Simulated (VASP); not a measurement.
# SiO2 (I4_122) in VASP: notebook

SiO2 is run at these levels: r2SCAN, PBEsol+D3(BJ); tasks: single point, relaxation of cell and atoms.

All numbers are computed with VASP 6.6.1; they aren't measurements. Logs are shortened: lines on timing, memory, paths and dates and some standing lists are left out, and cuts for length are marked.

## Step 1: The cell of the first run

It takes space group I4_122 (No. 98, tetragonal). The conventional cell has a = 5.676 Å, b = 5.676 Å, c = 11.320 Å, α = 90.00°, β = 90.00°, γ = 90.00°. Si (site symmetry 2) has 4 O at 1.63 to 1.64 Å within 2.2 Å. O (site symmetry 2) has 2 Si at 1.63 Å within 2.2 Å. Within 2.2 Å of O (site symmetry 2) lie 2 Si at 1.64 Å.

## Step 2: Single point, r2SCAN

POSCAR

```
SiO2
1.0
   -2.8378980000      2.8378980000      5.6602100000
    2.8378980000     -2.8378980000      5.6602100000
    2.8378980000      2.8378980000     -5.6602100000
Si O
4 8
Direct
    0.8750000000      0.2636180000      0.8886180000
    0.0136180000      0.6250000000      0.8886180000
    0.7363820000      0.1250000000      0.1113820000
    0.3750000000      0.9863820000      0.1113820000
    0.6337270000      0.1337270000      0.5000000000
    0.4678770000      0.9678770000      0.9357540000
    0.0321230000      0.5321230000      0.0642460000
    0.1162730000      0.1162730000      0.0000000000
    0.8837270000      0.8837270000      0.0000000000
    0.8662730000      0.3662730000      0.5000000000
    0.2821230000      0.7178770000      0.0000000000
    0.7178770000      0.2821230000      0.0000000000
```

INCAR.step1

```
SYSTEM = SiO2
PREC = Accurate
ENCUT = 520
ISMEAR = -1
SIGMA = 0.05
LREAL = .FALSE.
LASPH = .TRUE.
NELM = 60
NBANDS = 44
GGA = PE
ALGO = Normal
EDIFF = 1E-4
LWAVE = .TRUE.
LCHARG = .FALSE.
```

INCAR.step2

```
SYSTEM = SiO2
PREC = Accurate
ENCUT = 520
EDIFF = 1E-6
ISMEAR = -1
SIGMA = 0.05
LREAL = .FALSE.
LASPH = .TRUE.
NELM = 60
ALGO = Normal
ISIF = 2
LWAVE = .FALSE.
LCHARG = .TRUE.
METAGGA = R2SCAN
LMIXTAU = .TRUE.
LELF = .TRUE.
LVHAR = .TRUE.
NBANDS = 44
ISTART = 1
```

KPOINTS

```
regular mesh
0
G
  7 7 7
  0 0 0
```

Potentials or basis: VASP PAW PBE potentials, release 64 (Si, O).

Launch:

```
> cat potpaw_PBE.64/Si/POTCAR potpaw_PBE.64/O/POTCAR > POTCAR
> cp INCAR.step1 INCAR
> mpirun -np 1 vasp_std > vasp.out
> cp INCAR.step2 INCAR
> mpirun -np 1 vasp_std > vasp.out
```

OUTCAR:

```text
SYSTEM = SiO2
   PREC = Accurate
   ENCUT = 520
   EDIFF = 1E-6
   ISMEAR = -1
   LREAL = .FALSE.
   LASPH = .TRUE.
   NELM = 60
   ISIF = 2
   METAGGA = R2SCAN
   ISTART = 1

 ion  position               nearest neighbor table
   1  0.875  0.264  0.889-   8 1.63   5 1.63   7 1.64  12 1.64   2 2.97   3 2.97
   2  0.014  0.625  0.889-   9 1.63  10 1.63   7 1.64  11 1.64   1 2.97   4 2.97
   3  0.736  0.125  0.111-   9 1.63  10 1.63   6 1.64  12 1.64   1 2.97   4 2.97
   4  0.375  0.986  0.111-   5 1.63   8 1.63   6 1.64  11 1.64   3 2.97   2 2.97
   5  0.634  0.134  0.500-   1 1.63   4 1.63
   6  0.468  0.968  0.936-   4 1.64   3 1.64
   7  0.032  0.532  0.064-   2 1.64   1 1.64
   8  0.116  0.116  0.000-   1 1.63   4 1.63
   9  0.884  0.884  0.000-   3 1.63   2 1.63
  10  0.866  0.366  0.500-   2 1.63   3 1.63
  11  0.282  0.718  0.000-   2 1.64   4 1.64
  12  0.718  0.282  0.000-   1 1.64   3 1.64

  LATTYP: Found a body centered tetragonal cell.
 ALAT       =     5.6757960000
 C/A-ratio  =     1.9945079069

  Lattice vectors:

 A1 = (  -2.8378980000,   2.8378980000,   5.6602100000)
 A2 = (   2.8378980000,  -2.8378980000,   5.6602100000)
 A3 = (   2.8378980000,   2.8378980000,  -5.6602100000)

Analysis of symmetry for initial positions (statically):
=====================================================================
 Subroutine PRICEL returns:
 Original cell was already a primitive cell.

 Routine SETGRP: Setting up the symmetry group for a
 body centered tetragonal supercell.

 Subroutine GETGRP returns: Found  8 space group operations
 (whereof  4 operations were pure point group operations)
 out of a pool of 16 trial point group operations.

The static configuration has the point symmetry D_2 .
 The point group associated with its full space group is D_4 .

Analysis of symmetry for dynamics (positions and initial velocities):
=====================================================================
 Subroutine PRICEL returns:
 Original cell was already a primitive cell.

 Routine SETGRP: Setting up the symmetry group for a
 body centered tetragonal supercell.

 Subroutine GETGRP returns: Found  8 space group operations
 (whereof  4 operations were pure point group operations)
 out of a pool of 16 trial point group operations.

The dynamic configuration has the point symmetry D_2 .
 The point group associated with its full space group is D_4 .

 Subroutine INISYM returns: Found  8 space group operations
 (whereof  4 operations are pure point group operations),
 and found     1 'primitive' translations

----------------------------------------------------------------------------------------

                                     Primitive cell

  volume of cell :     182.3417

  direct lattice vectors                    reciprocal lattice vectors
    -2.837898000  2.837898000  5.660210000     0.000000000  0.176186741  0.088335945
     2.837898000 -2.837898000  5.660210000     0.176186741  0.000000000  0.088335945
     2.837898000  2.837898000 -5.660210000     0.176186741  0.176186741  0.000000000

  length of vectors
     6.938681961  6.938681961  6.938681961     0.197091367  0.197091367  0.249165679

  position of ions in fractional coordinates (direct lattice)
     0.875000000  0.263618000  0.888618000
     0.013618000  0.625000000  0.888618000
     0.736382000  0.125000000  0.111382000
     0.375000000  0.986382000  0.111382000
     0.633727000  0.133727000  0.500000000
     0.467877000  0.967877000  0.935754000
     0.032123000  0.532123000  0.064246000
     0.116273000  0.116273000  0.000000000
     0.883727000  0.883727000  0.000000000
     0.866273000  0.366273000  0.500000000
     0.282123000  0.717877000  0.000000000
     0.717877000  0.282123000  0.000000000

  ion indices of the primitive-cell ions
   primitive index   ion index
                 1           1
                 2           2
                 3           3
                 4           4
                 5           5
                 6           6
                 7           7
                 8           8
                 9           9
                10          10
                11          11
                12          12

----------------------------------------------------------------------------------------

 KPOINTS: regular mesh

Automatic generation of k-mesh.
 Grid dimensions read from file:
 generate k-points for:    7    7    7

 Generating k-lattice:

  Cartesian coordinates                     Fractional coordinates (reciprocal lattice)
     0.000000000  0.025169534  0.012619421     0.142857143  0.000000000  0.000000000
     0.025169534  0.000000000  0.012619421     0.000000000  0.142857143  0.000000000
     0.025169534  0.025169534  0.000000000     0.000000000  0.000000000  0.142857143

  Length of vectors
     0.028155910  0.028155910  0.035595097

  Shift w.r.t. Gamma in fractional coordinates (k-lattice)
     0.000000000  0.000000000  0.000000000

 Subroutine IBZKPT returns following result:
 ===========================================

 Found     40 irreducible k-points:

 Following reciprocal coordinates:
            Coordinates               Weight
  0.000000  0.000000  0.000000      1.000000
  0.142857 -0.000000  0.000000      8.000000
  0.285714  0.000000  0.000000      8.000000
  0.428571  0.000000  0.000000      8.000000
  0.142857  0.142857  0.000000      8.000000
  0.285714  0.142857  0.000000     16.000000
[... 16 lines left out ...]
 -0.142857  0.285714  0.142857      8.000000
 -0.428571  0.428571  0.142857      8.000000
 [... further k-points ...]
   k-points           NKPTS =     40   k-points in BZ     NKDIM =     40   number of bands    NBANDS=     44
   number of dos      NEDOS =    301   number of ions     NIONS =     12
   total plane-waves  NPLWV = 157464
   dimension x,y,z NGX =    54 NGY =   54 NGZ =   54
   dimension x,y,z NGXF=   108 NGYF=  108 NGZF=  108
   ions per type =               4   8
   NGX,Y,Z   is equivalent  to a cutoff of  12.94, 12.94, 12.94 a.u.
   NGXF,Y,Z  is equivalent  to a cutoff of  25.88, 25.88, 25.88 a.u.
 SYSTEM =  SiO2
   PREC   = accura    normal or accurate (medium, high low for compatibility)
   ISTART =      1    job   : 0-new  1-cont  2-samecut
   ICHARG =      0    charge: 1-file 2-atom 10-const
   ISPIN  =      1    spin polarized calculation?
   LNONCOLLINEAR =      F non collinear calculations
   LSORBIT =      F    spin-orbit coupling
   LASPH  =      T    aspherical Exc in radial PAW
   ENCUT  =  520.0 eV  38.22 Ry    6.18 a.u.  12.90 12.90 12.90*2*pi/ulx,y,z
   NELM   =     60;   NELMIN=  2; NELMDL=  0     # of ELM steps
   EDIFF  = 0.1E-05   stopping-criterion for ELM
   LREAL  =      F    real-space projection
   EDIFFG = 0.1E-04   stopping-criterion for IOM
   NSW    =      0    number of steps for IOM
   IBRION =     -1    ionic relax: 0-MD 1-quasi-New 2-CG
   NFREE  =      0    steps in history (QN), initial steepest desc. (CG)
   ISIF   =      2    stress and relaxation
   ISYM   =      2    0-nonsym 1-usesym 2-fastsym
   POTIM  = 0.5000    time-step for ionic-motion
   TEBEG  =    0.0;   TEEND  =   0.0 temperature during run
   PSTRESS=    0.0 pullay stress
   NELECT =      64.0000    total number of electrons
   NUPDOWN=      -1.0000    fix difference up-down
   EMIN   =  10.00;   EMAX   =-10.00  energy-range for DOS
   EFERMI =   0.00;   METHOD = LEGACY
   ISMEAR =    -1;   SIGMA  =   0.05  broadening in eV -4-tet -1-fermi 0-gaus
   EFERMI_NEDOS =   21; number of points for ismear=-14 and -15
   IALGO  =     38    algorithm
   IMIX   =      4    mixing-type and parameters
     AMIX     =   0.40;   BMIX     =  1.00
     AMIX_MAG =   1.60;   BMIX_MAG =  1.00
  volume/ion in A,a.u.               =      15.20       102.54
  Fermi-wavevector in a.u.,A,eV,Ry     =   1.154798  2.182252 18.144172  1.333559
  Thomas-Fermi vector in A             =   2.291432
   LORBIT       =      0    0 simple, 1 ext, 2 COOP (PROOUT), +10 PAW based schemes
   METAGGA = R2SCAN    functional components
   LHFCALC =     F    Hartree Fock is set to
   AEXX    =    0.0000 exact exchange contribution
   IVDW    =     0    specifies the selected vdW correction
   LEPSILON=     F    determine dielectric tensor
   LRPA    =     F    only Hartree local field effects (RPA)
 non-spin polarized calculation
  energy-cutoff  :      520.00
  volume of cell :      182.34
 maximum number of plane-waves:      4940
 NGX is ok and might be reduce to    54

 number of electron      63.9999978 magnetization

 Free energy of the ion-electron system (eV)
  ---------------------------------------------------
  ext. energy  EPLUGINS =         0.00000000
  ---------------------------------------------------
  free energy    TOTEN  =      -117.27038375 eV

  energy without entropy =     -117.27038375  energy(sigma->0) =     -117.27038375

 E-fermi :   0.7150     XC(G=0):  -8.5199

 val. band max:       -0.3511325586   @ k =   0.0000   0.0000   0.0000
 cond. band min:       5.1112845397   @ k =   0.0000   0.0000   0.0000
 fundamental gap:      5.4624170983
 Fermi energy:         0.7149723998

 k-point     1 :       0.0000    0.0000    0.0000
  band No.  band energies     occupation
      1     -20.9967      2.00000
      2     -19.7139      2.00000
      3     -19.4762      2.00000
      4     -19.4762      2.00000
      5     -19.2402      2.00000
      6     -19.0838      2.00000
[... 36 lines left out ...]
     43      11.2060      0.00000
     44      11.3085      0.00000
[... 1040 lines left out ...]
      4     -19.2812      2.00000
      5     -19.0556      2.00000
      6     -18.9094      2.00000
[... 36 lines left out ...]
     43      10.8761      0.00000
     44      11.2708      0.00000

 [... further k-points ...]

------------------------ aborting loop because EDIFF is reached ----------------------------------------

  FORCE on cell =-STRESS in cart. coord.  units (eV):
  Direction    XX          YY          ZZ          XY          YZ          ZX
  --------------------------------------------------------------------------------------
  -------------------------------------------------------------------------------------
  Total       -4.4857631     -4.4857631     -5.3704020     -0.0000000      0.0000000      0.0000000
  in kB      -39.4149348    -39.4149348    -47.1879685     -0.0000000      0.0000000      0.0000000
  external PRESSURE =     -42.0059460 kB  Pullay stress =       0.0000000 kB

 VOLUME and BASIS-vectors are now :
 -----------------------------------------------------------------------------
  energy-cutoff  :      520.00
  volume of cell :      182.34
      direct lattice vectors                 reciprocal lattice vectors
    -2.837898000  2.837898000  5.660210000     0.000000000  0.176186741  0.088335945
     2.837898000 -2.837898000  5.660210000     0.176186741  0.000000000  0.088335945
     2.837898000  2.837898000 -5.660210000     0.176186741  0.176186741  0.000000000

 POSITION                                       TOTAL-FORCE (eV/Angst)
 -----------------------------------------------------------------------------------
      0.78677      4.25685      1.41505         0.046367      0.000000      0.000000
      4.25685      0.78677     -1.41505        -0.000000      0.046367      0.000000
     -1.41895      2.05113      4.24516         0.000000     -0.046367      0.000000
      2.05113     -1.41895      7.07526        -0.046367      0.000000      0.000000
      0.00000      2.83790      1.51385        -0.000000      0.000000     -0.003171
      4.07452      1.23663      2.83011         0.308070      0.308070     -0.000000
      1.60127     -1.23663      2.83010        -0.308070     -0.308070     -0.000000
      0.00000      0.00000      1.31626        -0.000000      0.000000      0.003171
      0.00000      0.00000     10.00416         0.000000      0.000000     -0.003171
      0.00000      2.83790      4.14636         0.000000      0.000000      0.003171
      1.23663     -1.23663      5.66021         0.308070     -0.308070      0.000000
     -1.23663      1.23663      5.66021        -0.308070      0.308070      0.000000
 -----------------------------------------------------------------------------------
    total drift:                                0.000004     -0.000004      0.000000

  FREE ENERGIE OF THE ION-ELECTRON SYSTEM (eV)
  ---------------------------------------------------
  free  energy   TOTEN  =      -117.2703837500 eV

  energy  without entropy=     -117.2703837500  energy(sigma->0) =     -117.27038375
```

Run time: 27 min. Hardware: 1 thread of Intel Xeon Platinum 8488C (Sapphire Rapids), shared host; peak memory 0.54 GiB.

Results:

| Item | Value |
| --- | --- |
| Free energy | -117.2704 eV |
| Pressure | -4.2 GPa |
| Largest force | 0.436 eV/Å |
| Band gap on the k mesh | 5.46 eV |

Forces in eV/Å, atoms in the order of the input:
```
Si   0.046  0.000  0.000
Si   0.000  0.046  0.000
Si   0.000 -0.046  0.000
Si  -0.046  0.000  0.000
O    0.000  0.000 -0.003
O    0.308  0.308  0.000
O   -0.308 -0.308  0.000
O    0.000  0.000  0.003
O    0.000  0.000 -0.003
O    0.000  0.000  0.003
O    0.308 -0.308  0.000
O   -0.308  0.308  0.000
```

Caveat: the cell stands under tension; the PAW data sets were made with another functional, which shifts forces and pressure a little. A k mesh can miss the band edges.

## Step 3: Relaxation of cell and atoms, PBEsol+D3(BJ)

INCAR

```
SYSTEM = SiO2
PREC = Accurate
ENCUT = 600
EDIFF = 1E-6
ISMEAR = -1
SIGMA = 0.05
LREAL = .False.
LASPH = .True.
NELM = 60
ALGO = Normal
ISIF = 3
LWAVE = .False.
LCHARG = .False.
GGA = PS
IVDW = 12
IBRION = 2
NSW = 60
EDIFFG = -0.01
```

KPOINTS

```
regular mesh
0
Gamma
  7 7 7
  0 0 0
```

POSCAR is that of step 2.

Potentials or basis: VASP PAW PBE potentials, release 64 (Si, O).

Launch:

```
> cat potpaw_PBE.64/Si/POTCAR potpaw_PBE.64/O/POTCAR > POTCAR
> mpirun -np 1 vasp_std > vasp.out
```

Wall time 76 min (1 thread of Oxide Virtual Turin-like, shared host); peak memory 0.57 GiB.

Results (log left out):

* Free energy: -98.1992 eV
* Relaxed volume: 14.61 Å³/atom
* Relaxed cell: a = 6.867 Å, b = 6.867 Å, c = 6.867 Å, α = 132.00°, β = 132.00°, γ = 70.22°
* Space group after relaxing (to 0.1 Å): I4_122 (No. 98)
* Energy gained by relaxing: 4.3 meV/atom
* Ionic steps: 13
* Pressure after relaxing: 0.1 GPa
* Largest force after relaxing: 0.008 eV/Å
* Band gap on the k mesh: 4.86 eV
* Dispersion energy per atom: -0.095 eV

Forces on the atoms (eV/Å):
```
Si   0.005  0.000  0.000
Si   0.000  0.005  0.000
Si   0.000 -0.005  0.000
Si  -0.005  0.000  0.000
O    0.000  0.000  0.005
O    0.006  0.006  0.000
O   -0.006 -0.006  0.000
O    0.000  0.000 -0.005
O    0.000  0.000  0.005
O    0.000  0.000 -0.005
O    0.006 -0.006  0.000
O   -0.006  0.006  0.000
```

Step by step:
```tsv
step	energy change (eV)	largest force (eV/Å)	pressure (GPa)	volume (Å³)
1	0.0000	0.1512	-3.06	182.34
2	0.0345	0.6646	4.40	174.78
3	-0.0322	0.1692	-0.15	179.19
4	-0.0352	0.2109	0.00	178.58
5	-0.0352	0.1915	-0.01	178.63
6	-0.0378	0.1770	-0.01	178.36
7	-0.0438	0.1339	0.01	177.57
8	-0.0478	0.0492	0.03	175.98
9	-0.0501	0.0466	-0.04	175.68
10	-0.0508	0.0463	-0.11	175.38
11	-0.0508	0.0439	0.21	175.14
12	-0.0510	0.0160	0.06	175.26
13	-0.0511	0.0079	0.06	175.29
```

Final structure:
```xyz
12
Lattice="-2.7930 2.7930 5.6179 2.7930 -2.7930 5.6179 2.7930 2.7930 -5.6179" Properties=species:S:1:pos:R:3 pbc="T T T"
Si    0.7990    4.1895    1.4045
Si    4.1895    0.7990   -1.4045
Si   -1.3965    1.9940    4.2134
Si    1.9940   -1.3965    7.0223
O     0.0000    2.7930    1.5248
O     3.9767    1.1837    2.8089
O     1.6093   -1.1837    2.8089
O     0.0000    0.0000    1.2841
O     0.0000    0.0000    9.9516
O     0.0000    2.7930    4.0931
O     1.1837   -1.1837    5.6179
O    -1.1837    1.1837    5.6179
```

Levels at points of the mesh, in eV from the valence-band top:
| k point | band 29 | band 30 | band 31 | band 32 | band 33 | band 34 | band 35 | band 36 |
| --- | --- | --- | --- | --- | --- | --- | --- | --- |
| (0.00, 0.00, 0.00) | -0.73 | -0.73 | -0.28 | 0.00 | 4.86 | 7.29 | 7.41 | 8.84 |

Caveat: the PAW data sets were made with another functional, which shifts forces and pressure a little.
